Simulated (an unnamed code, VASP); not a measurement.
## Ge: VASP beside the unnamed code

```xyz
4
Lattice="3.9959 0.0000 0.0000 -1.9980 3.4606 0.0000 0.0000 0.0000 6.6020" Properties=species:S:1:pos:R:3 pbc="T T T"
Ge    0.0000    2.3071    0.4157
Ge    1.9980    1.1535    3.7167
Ge    0.0000    2.3071    2.8853
Ge    1.9980    1.1535    6.1863
```

Alike in both runs: functional r2SCAN; k mesh 12 × 12 × 6; occupations gaussian, width 0.1 eV; no spin polarisation.

The unnamed code relaxed the structure, and its values are those at the end. VASP's run is a single point on that final structure, the one shown.

```csv
,VASP,unnamed code
version,VASP 6.6.1,unnamed code
potentials or method,"VASP PAW PBE potentials, release 64 (Ge_d)","scalar-relativistic, plane waves, PAW"
plane-wave cutoff (eV),520,500
valence electrons in the cell,56,56
```

The unnamed code gave:

| Property | Result |
| --- | --- |
| gap on the k mesh at the Fermi level (eV) | 0.10 |
| least direct gap on the mesh (eV) | 0.10 |
| pressure (GPa) | 0.0 |
| rms of the force components (eV/Å) | 0.000 |

Task: Which values does VASP return?

Result: gap on the k mesh at the Fermi level (eV): 0.07; least direct gap on the mesh (eV): 0.07; pressure (GPa): 0.0; rms of the force components (eV/Å): 0.003.

VASP's potentials were made for PBE, not for r2SCAN. The functional is the same, so the differences come from potentials, cutoffs and numerics.

Cost of the runs:

|  | VASP | unnamed code |
| --- | --- | --- |
| wall time | not given | 84 s |
| run on | 1 core | 1 thread |
| processor | Intel Xeon 6975P-C (Granite Rapids) | Intel Xeon Platinum 8488C (Sapphire Rapids) |
| launch command | `mpirun -np 1 vasp_std > vasp.out` | `dft run input.yaml --threads 1 --pin off --max-ram 2560MiB --backend cpu --events-out ev --progress --plain --runs-dir out` |

Each run was timed once on a shared host, so it is rough. The unnamed code's time covers its whole relaxation, of 5 steps. The unnamed code was a development build. These times show the scale of the cost.
